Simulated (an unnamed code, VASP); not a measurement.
## Two plane-wave programs on La

The input INCAR:

```
ALGO = All
EDIFF = 1E-6
ENCUT = 500
GGA = PS
GGA_COMPAT = False
ISEARCH = 1
ISIF = 2
ISMEAR = 0
KPAR = 4
LASPH = True
LCHARG = True
LMAXMIX = 6
LREAL = False
LVHAR = True
LWAVE = False
NBANDS = 30
NELM = 300
PREC = Accurate
SIGMA = 0.15
```

KPOINTS

```
k-points
0
Gamma
  12 12 4
```

POSCAR

```
La
1.0
    3.8077000000      0.0000000000      0.0000000000
   -1.9038500000      3.2975649300      0.0000000000
    0.0000000000      0.0000000000     11.1487000000
La
4
Direct
    0.0000000000      0.0000000000      0.0000000000
    0.0000000000      0.0000000000      0.5000000000
    0.3333333333      0.6666666667      0.2500000000
    0.6666666667      0.3333333333      0.7500000000
```

Input for the unnamed code:

```yaml
crystal:
  lattice:
    - [3.8077, 0.0, 0.0]
    - [-1.90385, 3.29756493, 0.0]
    - [0.0, 0.0, 11.1487]
  atoms:
    - { symbol: La, position: [0.0, 0.0, 0.0] }
    - { symbol: La, position: [0.0, 0.0, 0.5] }
    - { symbol: La, position: [0.3333333333, 0.6666666667, 0.25] }
    - { symbol: La, position: [0.6666666667, 0.3333333333, 0.75] }
basis:
  ecutwfc: 420
kpoints:
  mp_grid: { grid: [12, 12, 4] }
hamiltonian:
  xc: pbesol
scf:
  occupations: { method: gaussian, width: 0.15 }
output:
  forces: true
  stress: true
  eigenvalues: true
```

Alike in both runs: task single point; functional PBEsol; k mesh 12 × 12 × 4; occupations gaussian, width 0.15 eV; no spin polarisation.

|  | VASP | unnamed code |
| --- | --- | --- |
| version | VASP 6.6.1 | unnamed code |
| potentials or method | VASP PAW PBE potentials, release 64 (La) | scalar-relativistic, plane waves, PAW |
| plane-wave cutoff (eV) | 500 | 420 |
| valence electrons in the cell | 44 | 44 |

```tsv
	VASP	unnamed code	unnamed code less VASP
gap on the k mesh at the Fermi level (eV)	none	none	-
pressure (GPa)	-0.5	-0.5	-0.06
traceless stress, the component that is largest in VASP (GPa)	3.02	3.02	-0.003
```

VASP's potentials were made for PBE, not for PBEsol. A gap of «none» marks a metal or a gap that the smearing closes. With one functional, cell and mesh, what is left measures potentials, basis and numerics.

Spin-orbit coupling is off throughout.

Run times:

- unnamed code: 4.2 s of wall time on 4 threads of an Intel Xeon at 2.7 GHz, started by `dft run input.yaml --threads 4 --pin off --max-ram 10240MiB --backend cpu --events-out ev --progress --plain --runs-dir out`.

Each time is that of a single run on a host shared with other jobs, which can slow it. A time includes anything else that the run computed. The unnamed code was a development build.
